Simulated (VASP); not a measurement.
Set up this calculation in VASP 6.6.1, as the native input.

```
Task                   : electric field gradients
Functional             : PBE
Potentials or basis    : VASP PAW PBE potentials, release 64 (Au)
Cutoff                 : 520 eV
k mesh                 : 14 × 14 × 14
Occupations            : fermi-dirac, width 0.03 eV
Spin                   : no spin polarisation
Dipole correction      : no
Further INCAR settings : ALGO = Normal; EDIFF = 1e-08; NBANDS = 12
```

The structure of Au lies in POSCAR:

```
Au
1.0
    0.0000000000      2.0782666848      2.0782666848
    2.0782666848      0.0000000000      2.0782666848
    2.0782666848      2.0782666848      0.0000000000
Au
1
Direct
    0.0000000000      0.0000000000      0.0000000000
```

One way to write it, as run:

INCAR

```
SYSTEM = Au
PREC = Accurate ; ENCUT = 520
EDIFF = 1E-8 ; ISMEAR = -1
SIGMA = 0.03 ; LREAL = .FALSE.
LASPH = .TRUE. ; NELM = 100
ALGO = Normal ; ISIF = 2
LWAVE = .FALSE. ; LCHARG = .FALSE.
GGA = PE ; LEFG = .TRUE.
NBANDS = 12
```

KPOINTS

```
Automatic mesh
0
G
  14 14 14
  0 0 0
```

Potentials or basis: VASP PAW PBE potentials, release 64 (Au).

Launch:

```sh
$ cat potpaw_PBE.64/Au/POTCAR > POTCAR
$ mpirun -np 1 vasp_std > vasp.out
```

Results of the run:

* Pressure: -0.2 GPa

Caveat: without QUAD_EFG the Cq values of the log hold for a quadrupole moment of 1 mb, not for the nuclei.

Run time: 20 s on 1 thread of Intel Xeon 6975P-C, with other jobs on the host, peak memory 0.15 GiB.
